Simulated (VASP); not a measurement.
# Ta3N (P-3m1) in VASP: further runs

Runs on Ta3N. Level: PBEsol. Tasks: single point.

Program: VASP 6.6.1. These are calculated values, not measurements. Logs are shortened: lines on timing, memory, paths and dates and some standing lists are left out, and cuts for length are marked.

### 1 The cell of the first run

The structure is trigonal, space group P-3m1 (No. 164). The conventional cell has a = 3.001 Å, b = 3.001 Å, c = 7.450 Å, α = 90.00°, β = 90.00°, γ = 120.00°. Within 3.9 Å of Ta (site symmetry -3m) lie 12 Ta at 2.99 to 3.00 Å and 2 N at 3.72 Å. Ta (site symmetry 3m) has 3 N at 2.16 Å and 12 Ta at 2.99 to 3.10 Å within 3.2 Å. Within 3.1 Å of N (site symmetry -3m) lie 6 Ta at 2.16 Å and 6 N at 3.00 Å.

### 2 Single point, PBEsol

Contents of INCAR:

```
SYSTEM = Ta3N
PREC     = Accurate       ! precision mode
ENCUT    = 520            ! plane-wave cutoff, eV
EDIFF    = 1E-7           ! SCF threshold, eV
ISMEAR   = 0              ! smearing method
SIGMA    = 0.1            ! smearing width, eV
LREAL    = .False.        ! projectors in reciprocal space
LASPH    = .True.         ! aspherical terms in the spheres
NELM     = 60             ! most SCF steps
ALGO     = Normal         ! electronic algorithm
ISIF     = 2              ! what is computed and relaxed
LWAVE    = .False.        ! write WAVECAR
LCHARG   = .True.         ! write CHGCAR
GGA      = PS             ! functional
LELF     = .True.         ! ELF
LVHAR    = .True.       
NBANDS   = 27             ! bands
```

Contents of KPOINTS:

```
regular mesh
0
Gamma
  18 18 6
  0 0 0
```

Contents of POSCAR:

```
Ta3N
1.0
    3.0005045962      0.0000000000      0.0000000000
   -1.5002522981      2.5985132045      0.0000000000
    0.0000000000      0.0000000000      7.4499250813
Ta N
3 1
Direct
    0.0000000000      0.0000000000      0.5000000000
    0.3333333333      0.6666666667      0.1725859860
    0.6666666667      0.3333333333      0.8274140140
    0.0000000000      0.0000000000      0.0000000000
```

Potentials or basis: VASP PAW PBE potentials, release 64 (Ta_pv, N).

Started as:

```sh
$ cat potpaw_PBE.64/Ta_pv/POTCAR potpaw_PBE.64/N/POTCAR > POTCAR
$ mpirun -np 1 vasp_std > vasp.out
```

OUTCAR:

```text
SYSTEM = Ta3N
   PREC = Accurate
   ENCUT = 520
   EDIFF = 1E-7
   ISMEAR = 0
   LREAL = .False.
   LASPH = .True.
   NELM = 60
   ISIF = 2
   GGA = PS

 ion  position               nearest neighbor table
   1  0.000  0.000  0.500-   2 2.99   3 2.99   3 2.99   2 2.99   3 2.99   2 2.99
   2  0.333  0.667  0.173-   4 2.16   4 2.16   4 2.16   1 2.99   1 2.99   1 2.99   3 3.10   3 3.10
                             3 3.10
   3  0.667  0.333  0.827-   4 2.16   4 2.16   4 2.16   1 2.99   1 2.99   1 2.99   2 3.10   2 3.10
                             2 3.10
   4  0.000  0.000  0.000-   2 2.16   3 2.16   3 2.16   2 2.16   3 2.16   2 2.16

  LATTYP: Found a hexagonal cell.
 ALAT       =     3.0005045962
 C/A-ratio  =     2.4828907414

  Lattice vectors:

 A1 = (   3.0005045962,   0.0000000000,   0.0000000000)
 A2 = (  -1.5002522981,   2.5985132045,   0.0000000000)
 A3 = (   0.0000000000,   0.0000000000,   7.4499250813)

Analysis of symmetry for initial positions (statically):
=====================================================================
 Subroutine PRICEL returns:
 Original cell was already a primitive cell.

 Routine SETGRP: Setting up the symmetry group for a
 hexagonal supercell.

 Subroutine GETGRP returns: Found 12 space group operations
 (whereof 12 operations were pure point group operations)
 out of a pool of 24 trial point group operations.

The static configuration has the point symmetry D_3d.

Analysis of symmetry for dynamics (positions and initial velocities):
=====================================================================
 Subroutine PRICEL returns:
 Original cell was already a primitive cell.

 Routine SETGRP: Setting up the symmetry group for a
 hexagonal supercell.

 Subroutine GETGRP returns: Found 12 space group operations
 (whereof 12 operations were pure point group operations)
 out of a pool of 24 trial point group operations.

The dynamic configuration has the point symmetry D_3d.

 Subroutine INISYM returns: Found 12 space group operations
 (whereof 12 operations are pure point group operations),
 and found     1 'primitive' translations

----------------------------------------------------------------------------------------

                                     Primitive cell

  volume of cell :      58.0860

  direct lattice vectors                    reciprocal lattice vectors
     3.000504596  0.000000000  0.000000000     0.333277277  0.192417725  0.000000000
    -1.500252298  2.598513205  0.000000000     0.000000000  0.384835451  0.000000000
     0.000000000  0.000000000  7.449925081     0.000000000  0.000000000  0.134229538

  length of vectors
     3.000504596  3.000504596  7.449925081     0.384835451  0.384835451  0.134229538

  position of ions in fractional coordinates (direct lattice)
     0.000000000  0.000000000  0.500000000
     0.333333333  0.666666667  0.172585986
     0.666666667  0.333333333  0.827414014
     0.000000000  0.000000000  0.000000000

  ion indices of the primitive-cell ions
   primitive index   ion index
                 1           1
                 2           2
                 3           3
                 4           4

----------------------------------------------------------------------------------------

 KPOINTS: regular mesh

Automatic generation of k-mesh.
 Grid dimensions read from file:
 generate k-points for:   18   18    6

 Generating k-lattice:

  Cartesian coordinates                     Fractional coordinates (reciprocal lattice)
     0.018515404  0.010689874  0.000000000     0.055555556  0.000000000  0.000000000
     0.000000000  0.021379747  0.000000000     0.000000000  0.055555556  0.000000000
     0.000000000  0.000000000  0.022371590     0.000000000  0.000000000  0.166666667

  Length of vectors
     0.021379747  0.021379747  0.022371590

  Shift w.r.t. Gamma in fractional coordinates (k-lattice)
     0.000000000  0.000000000  0.000000000

 Subroutine IBZKPT returns following result:
 ===========================================

 Found    202 irreducible k-points:

 Following reciprocal coordinates:
            Coordinates               Weight
  0.000000  0.000000  0.000000      1.000000
  0.055556  0.000000  0.000000      6.000000
  0.111111  0.000000  0.000000      6.000000
  0.166667 -0.000000  0.000000      6.000000
  0.222222 -0.000000  0.000000      6.000000
  0.277778  0.000000  0.000000      6.000000
[... 16 lines left out ...]
  0.333333  0.111111  0.000000     12.000000
  0.388889  0.111111  0.000000     12.000000
 [... further k-points ...]
   k-points           NKPTS =    202   k-points in BZ     NKDIM =    202   number of bands    NBANDS=     27
   number of dos      NEDOS =    301   number of ions     NIONS =      4
   total plane-waves  NPLWV =  32256
   dimension x,y,z NGX =    24 NGY =   24 NGZ =   56
   dimension x,y,z NGXF=    48 NGYF=   48 NGZF=  112
   ions per type =               3   1
   NGX,Y,Z   is equivalent  to a cutoff of  13.30, 13.30, 12.50 a.u.
   NGXF,Y,Z  is equivalent  to a cutoff of  26.59, 26.59, 24.99 a.u.
 SYSTEM =  Ta3N
   PREC   = accura    normal or accurate (medium, high low for compatibility)
   ISTART =      0    job   : 0-new  1-cont  2-samecut
   ICHARG =      2    charge: 1-file 2-atom 10-const
   ISPIN  =      1    spin polarized calculation?
   LNONCOLLINEAR =      F non collinear calculations
   LSORBIT =      F    spin-orbit coupling
   LASPH  =      T    aspherical Exc in radial PAW
   ENCUT  =  520.0 eV  38.22 Ry    6.18 a.u.   5.58  5.58 13.85*2*pi/ulx,y,z
   NELM   =     60;   NELMIN=  2; NELMDL= -5     # of ELM steps
   EDIFF  = 0.1E-06   stopping-criterion for ELM
   LREAL  =      F    real-space projection
   EDIFFG = 0.1E-05   stopping-criterion for IOM
   NSW    =      0    number of steps for IOM
   IBRION =     -1    ionic relax: 0-MD 1-quasi-New 2-CG
   NFREE  =      0    steps in history (QN), initial steepest desc. (CG)
   ISIF   =      2    stress and relaxation
   ISYM   =      2    0-nonsym 1-usesym 2-fastsym
   POTIM  = 0.5000    time-step for ionic-motion
   TEBEG  =    0.0;   TEEND  =   0.0 temperature during run
   PSTRESS=    0.0 pullay stress
   NELECT =      38.0000    total number of electrons
   NUPDOWN=      -1.0000    fix difference up-down
   EMIN   =  10.00;   EMAX   =-10.00  energy-range for DOS
   EFERMI =   0.00;   METHOD = LEGACY
   ISMEAR =     0;   SIGMA  =   0.10  broadening in eV -4-tet -1-fermi 0-gaus
   EFERMI_NEDOS =   21; number of points for ismear=-14 and -15
   IALGO  =     38    algorithm
   IMIX   =      4    mixing-type and parameters
     AMIX     =   0.40;   BMIX     =  1.00
     AMIX_MAG =   1.60;   BMIX_MAG =  1.00
  volume/ion in A,a.u.               =      14.52        98.00
  Fermi-wavevector in a.u.,A,eV,Ry     =   1.421169  2.685620 27.479968  2.019721
  Thomas-Fermi vector in A             =   2.542007
   LORBIT       =      0    0 simple, 1 ext, 2 COOP (PROOUT), +10 PAW based schemes
   GGA     = PS    functional components
   LHFCALC =     F    Hartree Fock is set to
   AEXX    =    0.0000 exact exchange contribution
   IVDW    =     0    specifies the selected vdW correction
   LEPSILON=     F    determine dielectric tensor
   LRPA    =     F    only Hartree local field effects (RPA)
 non-spin polarized calculation
 Gauss-broadening in eV      SIGMA  =   0.10
  energy-cutoff  :      520.00
  volume of cell :       58.09
 maximum number of plane-waves:      1608
 NGX is ok and might be reduce to    24

 number of electron      37.9999995 magnetization

 Free energy of the ion-electron system (eV)
  ---------------------------------------------------
  ext. energy  EPLUGINS =         0.00000000
  ---------------------------------------------------
  free energy    TOTEN  =       -48.42358922 eV

  energy without entropy =      -48.40607085  energy(sigma->0) =      -48.41483004

 E-fermi :   6.7484     XC(G=0): -12.9691

 val. band max:        6.7378162438   @ k =   0.3333   0.1667   0.0000
 cond. band min:       6.7511905565   @ k =   0.2222   0.1111   0.1667
 fundamental gap:      0.0133743127
 Fermi energy:         6.7483811710

 k-point     1 :       0.0000    0.0000    0.0000
  band No.  band energies     occupation
      1     -28.3818      2.00000
      2     -28.0334      2.00000
      3     -27.6641      2.00000
      4     -27.6641      2.00000
      5     -27.6291      2.00000
      6     -27.6291      2.00000
[... 19 lines left out ...]
     26       9.0750      0.00000
     27      10.2297      0.00000

 k-point     2 :       0.0556    0.0000    0.0000
  band No.  band energies     occupation
      1     -28.3763      2.00000
      2     -28.0303      2.00000
      3     -27.6904      2.00000
      4     -27.6725      2.00000
      5     -27.6523      2.00000
      6     -27.6324      2.00000
[... 19 lines left out ...]
     26       9.2591      0.00000
     27      10.4656      0.00000

 k-point     3 :       0.1111    0.0000    0.0000
  band No.  band energies     occupation
      1     -28.3610      2.00000
      2     -28.0242      2.00000
      3     -27.7618      2.00000
      4     -27.7192      2.00000
      5     -27.6953      2.00000
      6     -27.6435      2.00000
[... 19 lines left out ...]
     26       9.6835      0.00000
     27      10.8110      0.00000

 k-point     4 :       0.1667   -0.0000    0.0000
  band No.  band energies     occupation
      1     -28.3403      2.00000
      2     -28.0300      2.00000
      3     -27.8543      2.00000
      4     -27.8164      2.00000
      5     -27.7281      2.00000
      6     -27.6623      2.00000
[... 19 lines left out ...]
     26      10.1469      0.00000
     27      11.0734      0.00000
[... 516 lines left out ...]
      4     -27.8988      2.00000
      5     -27.8626      2.00000
      6     -27.8009      2.00000
[... 19 lines left out ...]
     26      11.3731      0.00000
     27      11.6331      0.00000

 k-point    23 :       0.3333    0.1111    0.0000
  band No.  band energies     occupation
      1     -28.4556      2.00000
      2     -28.3824      2.00000
      3     -28.0875      2.00000
      4     -27.9330      2.00000
      5     -27.8602      2.00000
      6     -27.8284      2.00000
[... 19 lines left out ...]
     26      11.5734      0.00000
     27      11.9625      0.00000

 k-point    24 :       0.3889    0.1111    0.0000
  band No.  band energies     occupation
      1     -28.5075      2.00000
      2     -28.4313      2.00000
      3     -28.0869      2.00000
      4     -27.9574      2.00000
      5     -27.8563      2.00000
      6     -27.8468      2.00000
[... 19 lines left out ...]
     26      11.7382      0.00000
     27      12.1439      0.00000

 [... further k-points ...]

------------------------ aborting loop because EDIFF is reached ----------------------------------------

  FORCE on cell =-STRESS in cart. coord.  units (eV):
  Direction    XX          YY          ZZ          XY          YZ          ZX
  --------------------------------------------------------------------------------------
  -------------------------------------------------------------------------------------
  Total        0.1527859      0.1527859      0.1571118      0.0000000      0.0000000      0.0000000
  in kB        4.2142727      4.2142727      4.3335935      0.0000000      0.0000000      0.0000000
  external PRESSURE =       4.2540463 kB  Pullay stress =       0.0000000 kB

 VOLUME and BASIS-vectors are now :
 -----------------------------------------------------------------------------
  energy-cutoff  :      520.00
  volume of cell :       58.09
      direct lattice vectors                 reciprocal lattice vectors
     3.000504596  0.000000000  0.000000000     0.333277277  0.192417725  0.000000000
    -1.500252298  2.598513205  0.000000000     0.000000000  0.384835451  0.000000000
     0.000000000  0.000000000  7.449925081     0.000000000  0.000000000  0.134229538

 POSITION                                       TOTAL-FORCE (eV/Angst)
 -----------------------------------------------------------------------------------
      0.00000      0.00000      3.72496         0.000000      0.000000      0.000000
     -0.00000      1.73234      1.28575        -0.000000      0.000000      0.058364
      1.50025      0.86617      6.16417        -0.000000     -0.000000     -0.058364
      0.00000      0.00000      0.00000         0.000000      0.000000      0.000000
 -----------------------------------------------------------------------------------
    total drift:                               -0.000000      0.000000      0.000000

  FREE ENERGIE OF THE ION-ELECTRON SYSTEM (eV)
  ---------------------------------------------------
  free  energy   TOTEN  =       -48.4235892232 eV

  energy  without entropy=      -48.4060708512  energy(sigma->0) =      -48.41483004
```

Run time: 2.4 min. Hardware: 1 thread of Intel Xeon 6975P-C (Granite Rapids), shared host; peak memory 0.37 GiB.

Results:

```
Free energy            : -48.4236 eV
Pressure               : 0.4 GPa
Largest force          : 0.058 eV/Å
Band gap on the k mesh : zero (bands 19 and 20 overlap by 0.85 eV)
```

Forces in eV/Å, atoms in the order of the input:
```
Ta   0.000  0.000  0.000
Ta   0.000  0.000  0.058
Ta   0.000  0.000 -0.058
N    0.000  0.000  0.000
```

Caveat: the PAW data sets were made with another functional, which shifts forces and pressure a little; spin-orbit coupling is left out, which moves the levels of the heavy elements.

(Part 1 of 3 ends here.)
